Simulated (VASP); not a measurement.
# GaSb (F-43m) in VASP: a series of runs

GaSb is run at these levels: BLYP, PBE, r2SCANh+D4; tasks: density of states, elastic constants, electric field gradients.

Everything below comes from runs of VASP 6.6.1. Logs are shortened: lines on timing, memory, paths and dates and some standing lists are left out, and cuts for length are marked.

## Step 1: The cell of the first run

Symmetry: F-43m, No. 216, cubic system. The conventional cell has a = 6.118 Å, b = 6.118 Å, c = 6.118 Å, α = 90.00°, β = 90.00°, γ = 90.00°. Within 3.5 Å of Sb (site symmetry -43m) lie 4 Ga at 2.65 Å. Ga (site symmetry -43m) has 4 Sb at 2.65 Å within 3.5 Å.

## Step 2: Density of states, BLYP

Contents of POSCAR:

```
GaSb
1.0
    0.0000000000      3.0590000000      3.0590000000
    3.0590000000      0.0000000000      3.0590000000
    3.0590000000      3.0590000000      0.0000000000
Sb Ga
1 1
Direct
    0.7500000000      0.7500000000      0.7500000000
    0.0000000000      0.0000000000      0.0000000000
```

Contents of INCAR.step1:

```
PREC     = Accurate       # precision mode
ENCUT    = 520            # plane-wave cutoff, eV
EDIFF    = 1E-7           # SCF threshold, eV
ISMEAR   = -1             # smearing method
SIGMA    = 0.05           # smearing width, eV
LREAL    = F              # projectors in reciprocal space
LASPH    = T              # aspherical terms in the spheres
NELM     = 80             # most SCF steps
ALGO     = Normal         # electronic algorithm
ISIF     = 2              # what is computed and relaxed
LWAVE    = F              # write WAVECAR
LCHARG   = T              # write CHGCAR
GGA      = B5             # functional
ALDAX    = 1.0          
AGGAX    = 1.0          
AGGAC    = 1.0          
ALDAC    = 0.0          
NBANDS   = 16             # bands
```

Contents of KPOINTS.step1:

```
regular mesh
0
Gamma
  4 4 4
```

Contents of INCAR.step2:

```
PREC     = Accurate       # precision mode
ENCUT    = 520            # plane-wave cutoff, eV
EDIFF    = 1E-7           # SCF threshold, eV
ISMEAR   = -5             # smearing method
SIGMA    = 0.05           # smearing width, eV
LREAL    = F              # projectors in reciprocal space
LASPH    = T              # aspherical terms in the spheres
NELM     = 80             # most SCF steps
ALGO     = Normal         # electronic algorithm
ISIF     = 2              # what is computed and relaxed
LWAVE    = F              # write WAVECAR
LCHARG   = F              # write CHGCAR
GGA      = B5             # functional
ALDAX    = 1.0          
AGGAX    = 1.0          
AGGAC    = 1.0          
ALDAC    = 0.0          
LORBIT   = 11             # projections on sites
NBANDS   = 16             # bands
NEDOS    = 1001           # points of the DOS
ICHARG   = 11             # starting density
```

Contents of KPOINTS.step2:

```
regular mesh
0
Gamma
  6 6 6
```

Potentials or basis: VASP PAW PBE potentials, release 64 (Sb, Ga_d).

On the command line:

```
cat potpaw_PBE.64/Sb/POTCAR potpaw_PBE.64/Ga_d/POTCAR > POTCAR
cp INCAR.step1 INCAR
cp KPOINTS.step1 KPOINTS
mpirun -np 1 vasp_std > vasp.out
cp INCAR.step2 INCAR
cp KPOINTS.step2 KPOINTS
mpirun -np 1 vasp_std > vasp.out
```

OUTCAR:

```text
PREC = Accurate
   ENCUT = 520
   EDIFF = 1E-7
   ISMEAR = -5
   LREAL = F
   LASPH = T
   NELM = 80
   ISIF = 2
   GGA = B5
   LORBIT = 11
   ICHARG = 11

 ion  position               nearest neighbor table
   1  0.750  0.750  0.750-   2 2.65   2 2.65   2 2.65   2 2.65
   2  0.000  0.000  0.000-   1 2.65   1 2.65   1 2.65   1 2.65

  LATTYP: Found a face centered cubic cell.
 ALAT       =     6.1180000000

  Lattice vectors:

 A1 = (   0.0000000000,   3.0590000000,   3.0590000000)
 A2 = (   3.0590000000,   0.0000000000,   3.0590000000)
 A3 = (   3.0590000000,   3.0590000000,   0.0000000000)

Analysis of symmetry for initial positions (statically):
=====================================================================
 Subroutine PRICEL returns:
 Original cell was already a primitive cell.

 Routine SETGRP: Setting up the symmetry group for a
 face centered cubic supercell.

 Subroutine GETGRP returns: Found 24 space group operations
 (whereof 24 operations were pure point group operations)
 out of a pool of 48 trial point group operations.

The static configuration has the point symmetry T_d .

Analysis of symmetry for dynamics (positions and initial velocities):
=====================================================================
 Subroutine PRICEL returns:
 Original cell was already a primitive cell.

 Routine SETGRP: Setting up the symmetry group for a
 face centered cubic supercell.

 Subroutine GETGRP returns: Found 24 space group operations
 (whereof 24 operations were pure point group operations)
 out of a pool of 48 trial point group operations.

The dynamic configuration has the point symmetry T_d .

 Subroutine INISYM returns: Found 24 space group operations
 (whereof 24 operations are pure point group operations),
 and found     1 'primitive' translations

----------------------------------------------------------------------------------------

                                     Primitive cell

  volume of cell :      57.2491

  direct lattice vectors                    reciprocal lattice vectors
     0.000000000  3.059000000  3.059000000    -0.163452109  0.163452109  0.163452109
     3.059000000  0.000000000  3.059000000     0.163452109 -0.163452109  0.163452109
     3.059000000  3.059000000  0.000000000     0.163452109  0.163452109 -0.163452109
[... 79 lines left out ...]
   EDIFFG = 0.1E-05   stopping-criterion for IOM
   NSW    =      0    number of steps for IOM
   IBRION =     -1    ionic relax: 0-MD 1-quasi-New 2-CG
   NFREE  =      0    steps in history (QN), initial steepest desc. (CG)
   ISIF   =      2    stress and relaxation
   ISYM   =      2    0-nonsym 1-usesym 2-fastsym
   POTIM  = 0.5000    time-step for ionic-motion
   TEBEG  =    0.0;   TEEND  =   0.0 temperature during run
   PSTRESS=    0.0 pullay stress
   NELECT =      18.0000    total number of electrons
   NUPDOWN=      -1.0000    fix difference up-down
   EMIN   =  10.00;   EMAX   =-10.00  energy-range for DOS
   EFERMI =   0.00;   METHOD = LEGACY
   ISMEAR =    -5;   SIGMA  =   0.05  broadening in eV -4-tet -1-fermi 0-gaus
   EFERMI_NEDOS =   21; number of points for ismear=-14 and -15
   IALGO  =     38    algorithm
   IMIX   =      4    mixing-type and parameters
     AMIX     =   0.40;   BMIX     =  1.00
     AMIX_MAG =   1.60;   BMIX_MAG =  1.00
  volume/ion in A,a.u.               =      28.62       193.17
  Fermi-wavevector in a.u.,A,eV,Ry     =   1.113208  2.103657 16.860766  1.239231
  Thomas-Fermi vector in A             =   2.249790
   LORBIT       =     11    0 simple, 1 ext, 2 COOP (PROOUT), +10 PAW based schemes
   GGA     = B5    functional components
   LHFCALC =     F    Hartree Fock is set to
   AEXX    =    0.0000 exact exchange contribution
   IVDW    =     0    specifies the selected vdW correction
   LEPSILON=     F    determine dielectric tensor
   LRPA    =     F    only Hartree local field effects (RPA)
 non-spin polarized calculation
 Fermi weights with tetrahedron method with Bloechl corrections
  energy-cutoff  :      520.00
  volume of cell :       57.25
 maximum number of plane-waves:      1572

 number of electron      17.9999986 magnetization

 Free energy of the ion-electron system (eV)
  ---------------------------------------------------
  ext. energy  EPLUGINS =         0.00000000
  ---------------------------------------------------
  free energy    TOTEN  =        -5.98667796 eV

  energy without entropy =       -5.98667796  energy(sigma->0) =       -5.98667796

 E-fermi :   5.3394     XC(G=0):  -8.5007

 val. band max:        5.3387472890   @ k =   0.0000   0.0000   0.0000
 cond. band min:       5.3387496825   @ k =   0.0000   0.0000   0.0000
 fundamental gap:      0.0000023935
 Fermi energy:         5.3394368129

 k-point     1 :       0.0000    0.0000    0.0000
  band No.  band energies     occupation
      1      -9.7835      2.00000
      2      -9.7835      2.00000
      3      -9.7835      2.00000
      4      -9.7336      2.00000
      5      -9.7336      2.00000
      6      -6.1507      2.00000
[... 281 lines left out ...]
      3      -9.7604      2.00000
      4      -9.7413      2.00000
      5      -9.7319      2.00000
      6      -3.6766      2.00000
[... 8 lines left out ...]
     15      15.4016      0.00000
     16      16.7838      0.00000

------------------------ aborting loop because EDIFF is reached ----------------------------------------

  FORCE on cell =-STRESS in cart. coord.  units (eV):
  Direction    XX          YY          ZZ          XY          YZ          ZX
  --------------------------------------------------------------------------------------
  -------------------------------------------------------------------------------------
  Total        1.8771287      1.8771287      1.8771287      0.0000000     -0.0000000      0.0000000
  in kB       52.5334844     52.5334844     52.5334844      0.0000000     -0.0000000      0.0000000
  external PRESSURE =      52.5334844 kB  Pullay stress =       0.0000000 kB

 VOLUME and BASIS-vectors are now :
 -----------------------------------------------------------------------------
  energy-cutoff  :      520.00
  volume of cell :       57.25
      direct lattice vectors                 reciprocal lattice vectors
     0.000000000  3.059000000  3.059000000    -0.163452109  0.163452109  0.163452109
     3.059000000  0.000000000  3.059000000     0.163452109 -0.163452109  0.163452109
     3.059000000  3.059000000  0.000000000     0.163452109  0.163452109 -0.163452109

 POSITION                                       TOTAL-FORCE (eV/Angst)
 -----------------------------------------------------------------------------------
      4.58850      4.58850      4.58850         0.000000      0.000000      0.000000
      0.00000      0.00000      0.00000        -0.000000     -0.000000     -0.000000
 -----------------------------------------------------------------------------------
    total drift:                               -0.000001     -0.000001     -0.000001

  FREE ENERGIE OF THE ION-ELECTRON SYSTEM (eV)
  ---------------------------------------------------
  free  energy   TOTEN  =        -5.9866779637 eV

  energy  without entropy=       -5.9866779637  energy(sigma->0) =       -5.98667796

 total charge

# of ion       s       p       d       tot
------------------------------------------
    1        1.144   1.357   0.027   2.527
    2        0.923   0.769   9.965  11.657
--------------------------------------------------
tot          2.067   2.127   9.991  14.184
```

OUTCAR.step1:

```text
PREC = Accurate
   ENCUT = 520
   EDIFF = 1E-7
   ISMEAR = -1
   LREAL = F
[... 354 lines left out ...]
      4.58850      4.58850      4.58850        -0.000000     -0.000000     -0.000000
      0.00000      0.00000      0.00000         0.000000      0.000000      0.000000
 -----------------------------------------------------------------------------------
    total drift:                               -0.000001     -0.000001     -0.000001

  FREE ENERGIE OF THE ION-ELECTRON SYSTEM (eV)
  ---------------------------------------------------
  free  energy   TOTEN  =        -5.8287436340 eV

  energy  without entropy=       -5.8254741028  energy(sigma->0) =       -5.82710887
```

OSZICAR.step1:

```text
N       E                     dE             d eps       ncg     rms          rms(c)
DAV:   1     0.802988236963E+02    0.80299E+02   -0.90256E+03   264   0.135E+03
DAV:   2     0.397802503695E+00   -0.79901E+02   -0.76144E+02   288   0.278E+02
DAV:   3    -0.581805261976E+01   -0.62159E+01   -0.61973E+01   312   0.636E+01
DAV:   4    -0.592812830590E+01   -0.11008E+00   -0.11005E+00   328   0.908E+00
DAV:   5    -0.593052609358E+01   -0.23978E-02   -0.23977E-02   312   0.129E+00    0.318E+00
DAV:   6    -0.585349730257E+01    0.77029E-01   -0.91318E-02   360   0.433E+00    0.189E+00
DAV:   7    -0.582779616893E+01    0.25701E-01   -0.66657E-02   312   0.179E+00    0.395E-01
DAV:   8    -0.582839817539E+01   -0.60201E-03   -0.58299E-03   304   0.796E-01    0.115E-01
DAV:   9    -0.582872157106E+01   -0.32340E-03   -0.66329E-04   312   0.237E-01    0.328E-02
DAV:  10    -0.582873172836E+01   -0.10157E-04   -0.29462E-05   320   0.384E-02    0.119E-02
DAV:  11    -0.582874356468E+01   -0.11836E-04   -0.11310E-05   304   0.313E-02    0.664E-03
DAV:  12    -0.582874367826E+01   -0.11359E-06   -0.33361E-07   352   0.638E-03    0.117E-03
DAV:  13    -0.582874363403E+01    0.44235E-07   -0.33901E-08   240   0.149E-03
   1 F= -.58287436E+01 E0= -.58271089E+01  d E =-.326953E-02
```

Run time: 47 s. Hardware: 1 thread of Intel Xeon 8259CL, shared host; peak memory 0.18 GiB.

What came out:

| Property | Result |
| --- | --- |
| Valence electrons inside the program's atomic spheres | Sb 2.53; Ga 11.66 |

Caveat: the k points lie up to 0.44 Å⁻¹ apart; the PAW data sets were made with another functional, which shifts forces and pressure a little; spin-orbit coupling is left out, which moves the levels of the heavy elements; tetrahedron occupations give inexact forces and stress in metals.

## Step 3: Elastic constants, PBE

Contents of INCAR:

```
SYSTEM = GaSb
  PREC = Accurate
  ENCUT = 600
  EDIFF = 1E-8
  ISMEAR = -1
  SIGMA = 0.05
  LREAL = .FALSE.
  LASPH = .TRUE.
  NELM = 80
  ALGO = Normal
  ISIF = 3
  LWAVE = .FALSE.
  LCHARG = .FALSE.
  GGA = PE
  NBANDS = 16
  IBRION = 6
  NFREE = 2
  POTIM = 0.015
  NSW = 1
```

Contents of KPOINTS:

```
regular mesh
0
G
  6 6 6
  0 0 0
```

POSCAR is that of step 2.

Potentials or basis: VASP PAW PBE potentials, release 64 (Sb, Ga_d).

On the command line:

```
cat potpaw_PBE.64/Sb/POTCAR potpaw_PBE.64/Ga_d/POTCAR > POTCAR
mpirun -np 1 vasp_std > vasp.out
```

Run time: 6.5 min. Hardware: 1 thread of Intel Xeon Platinum 8488C (Sapphire Rapids), shared host; peak memory 0.3 GiB.

It converged, with:

```
Elastic constants C11, C12, C44                         : 80, 39, 35 GPa
Voigt bulk modulus                                      : 53 GPa
Highest phonon frequency at Γ, LO-TO splitting left out : 218 cm⁻¹
```

Phonon frequencies in cm⁻¹ (negative: imaginary):
| q point | frequencies |
| --- | --- |
| (0.000, 0.000, 0.000) | 0 0 0 218 218 218 |

Elastic tensor in Voigt notation (GPa, in the Cartesian axes of the cell as first typed):
```
80 39 39  0  0  0
39 80 39  0  0  0
39 39 80  0  0  0
 0  0  0 35  0  0
 0  0  0  0 35  0
 0  0  0  0  0 35
```

Clamped-ion elastic tensor (GPa):
```
80 39 39  0  0  0
39 80 39  0  0  0
39 39 80  0  0  0
 0  0  0 57  0  0
 0  0  0  0 57  0
 0  0  0  0  0 57
```

On the elastic constants: the cell is under a pressure of 2.5 GPa, the mean of the first three numbers on OUTCAR's first "in kB" line. That line isn't among those quoted here. By convention, VASP's IBRION = 6 tables give the curvature of the energy in logarithmic strain, while the moduli and stability follow from the slopes of stress against strain. In a stressed cell the two differ by the pressure in the nine constants of the upper-left block (C11, C12, …, C33). So 2.5 GPa was added to those nine, and the others, such as C44, are unchanged. That makes C11 80 GPa in place of 78, and the Voigt bulk modulus 53 GPa in place of 51.

Caveat: the cell is under stress, which shifts elastic constants; spin-orbit coupling is left out, which moves the levels of the heavy elements.

(Continued in part 2 of 2.)
